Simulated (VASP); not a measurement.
KRb: single point with PBE

Crystal: KRb.

```
K Rb
1.0
     5.47840    0.00000    0.00000
     0.00000    5.47840    0.00000
     0.00000    0.00000    5.47840
K Rb
1 1
Direct
  0.50000 0.50000 0.50000
  0.00000 0.00000 0.00000
```

The cell was generated, and may not be a known phase.

| Property | Result |
| --- | --- |
| Program | VASP 6.6.1 |
| Task | single point |
| Functional | PBE |
| Potentials or basis | VASP PAW PBE potentials, release 64 (K_sv, Rb_sv) |
| Cutoff | 500 eV |
| k mesh | 8 × 8 × 8 |
| Occupations | gaussian, width 0.1 eV |
| Spin | no spin polarisation |

```yaml
Pressure: 0.0 GPa
Band_gap_on_the_k_mesh: zero (bands 9 and 10 overlap by 1.78 eV)
```

Levels at points of the mesh, in eV from the Fermi level:
```tsv
k point	band 6	band 7	band 8	band 9	band 10	band 11	band 12	band 13
(0.00, 0.00, 0.00)	-12.93	-12.93	-12.93	-2.09	1.41	1.41	3.31	3.31
(0.50, 0.00, 0.00)	-12.96	-12.93	-12.93	-0.71	-0.65	2.44	2.65	3.05
(0.50, 0.50, 0.00)	-12.95	-12.95	-12.93	0.19	0.41	0.71	0.71	2.83
(0.50, 0.50, 0.50)	-12.95	-12.95	-12.95	1.13	1.13	1.13	1.57	1.57
```

Run time: 38 s on 1 thread of Intel Xeon 8481C (shared host), peak memory 0.27 GiB.
